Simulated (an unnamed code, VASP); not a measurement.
One calculation of NbFe2N3, two programs

```
Nb Fe N
1.0
     2.85704    0.00000    0.00000
     0.00000    4.09296    3.42091
     0.00000   -4.09296    3.42091
Nb Fe N
1 2 3
Direct
  0.50000 0.22452 0.22452
  0.00000 0.25214 0.67109
  0.00000 0.67109 0.25214
  0.00000 0.47539 0.47539
  0.00000 0.38285 0.99298
  0.00000 0.99298 0.38285
```

Change from the starting cell: the structure that the rattled cell fell into.

Alike in both runs: functional PBE; k mesh 6 × 4 × 4; occupations gaussian, width 0.1 eV; no spin polarisation.

The unnamed code relaxed the structure, and its values are those at the end. VASP's run is a single point on that final structure, the one shown.

|  | VASP | unnamed code |
| --- | --- | --- |
| version | VASP 6.6.1 | unnamed code |
| potentials or method | VASP PAW PBE potentials, release 64 (Nb_sv, Fe_sv, N) | scalar-relativistic, plane waves, PAW |
| plane-wave cutoff (eV) | 700 | 420 |
| valence electrons in the cell | 60 | 60 |

|  | VASP | unnamed code | unnamed code less VASP |
| --- | --- | --- | --- |
| gap on the k mesh at the Fermi level (eV) | none | none | - |
| pressure (GPa) | -0.7 | -0.1 | +0.64 |
| rms of the force components (eV/Å) | 0.010 | 0.009 | -0.0016 |

A gap of «none» marks a metal or a gap that the smearing closes. With one functional, cell and mesh, what is left measures potentials, basis and numerics.

The k mesh is coarse, so the values compare programs but aren't converged.

How long it took:

|  | unnamed code | VASP |
| --- | --- | --- |
| wall time | 35 s | not given |
| run on | 1 thread | 1 core |
| processor | Intel Xeon 6975P-C (Granite Rapids) | AMD EPYC 7R43 (Zen 3) |
| launch command | `dft run input.yaml --threads 1 --pin off --max-ram 2560MiB --backend cpu --events-out ev --progress --plain --runs-dir out` | `mpirun -np 1 vasp_std > vasp.out` |

Each run was timed once on a host shared with other jobs, which can slow it. The unnamed code's time covers its whole relaxation, of 7 steps. The unnamed code was a development build.
